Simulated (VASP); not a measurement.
Wanted: the native input for a VASP 6.6.1 run.

- Task: single point
- Functional: PBE
- Potentials or basis: VASP PAW PBE potentials, release 64 (Ho_3, S), 4f in core
- Cutoff: 500 eV
- k mesh: 6 × 6 × 4
- Occupations: gaussian, width 0.1 eV
- Spin: no spin polarisation
- Dipole correction: no
- Further INCAR settings: ALGO = Normal; EDIFF = 1e-06; NBANDS = 24

The structure of HoS4 lies in POSCAR:

```
HoS4
1.0
    4.8296487500      0.0000000000      0.0000000000
   -2.4148243800      4.1825985100      0.0000000000
    0.0000000000      0.0000000000      5.7181083600
Ho S
1 4
Direct
    0.0000000000      0.0000000000      0.5000000000
    0.5000000000      0.0000000000      0.5000000000
    0.0000000000      0.5000000000      0.5000000000
    0.5000000000      0.5000000000      0.5000000000
    0.0000000000      0.0000000000      0.0000000000
```

The cell was generated, and may not be a known phase.

These files were run (other wordings do the same):

INCAR

```
SYSTEM = HoS4
PREC     = Accurate       ! precision mode
ENCUT    = 500            ! plane-wave cutoff, eV
EDIFF    = 1E-6           ! SCF threshold, eV
ISMEAR   = 0              ! smearing method
SIGMA    = 0.1            ! smearing width, eV
LREAL    = .FALSE.        ! projectors in reciprocal space
LASPH    = .TRUE.         ! aspherical terms in the spheres
NELM     = 200            ! most SCF steps
ALGO     = Normal         ! electronic algorithm
ISIF     = 2              ! what is computed and relaxed
LWAVE    = .FALSE.        ! write WAVECAR
LCHARG   = .TRUE.         ! write CHGCAR
GGA      = PE             ! functional
LELF     = .TRUE.         ! ELF
LVHAR    = .TRUE.       
NBANDS   = 24             ! bands
GGA_COMPAT= .FALSE.      
LMAXMIX  = 6              ! l up to which the mixer works
```

KPOINTS

```
regular mesh
0
G
  6 6 4
  0 0 0
```

Potentials or basis: VASP PAW PBE potentials, release 64 (Ho_3, S), 4f in core.

The run is started by

```console
$ cat potpaw_PBE.64/Ho_3/POTCAR potpaw_PBE.64/S/POTCAR > POTCAR
$ mpirun -np 1 vasp_std > vasp.out
```

It gave:

| Quantity | Value |
| --- | --- |
| Pressure | 20.9 GPa |
| Band gap on the k mesh | zero (an odd number of electrons rules out a gap without spin polarisation) |

Caveat: the stress differs along the axes, from -5 to 34 GPa; spin-orbit coupling is left out, which moves the levels of the heavy elements; the 4f electrons are frozen in the core, so they carry no moment and show no levels; the run has no spin polarisation.

Run time: 74 s on 1 thread of Intel(R) Xeon(R) Platinum 8488C (Sapphire Rapids) (shared host), peak memory 0.24 GiB.
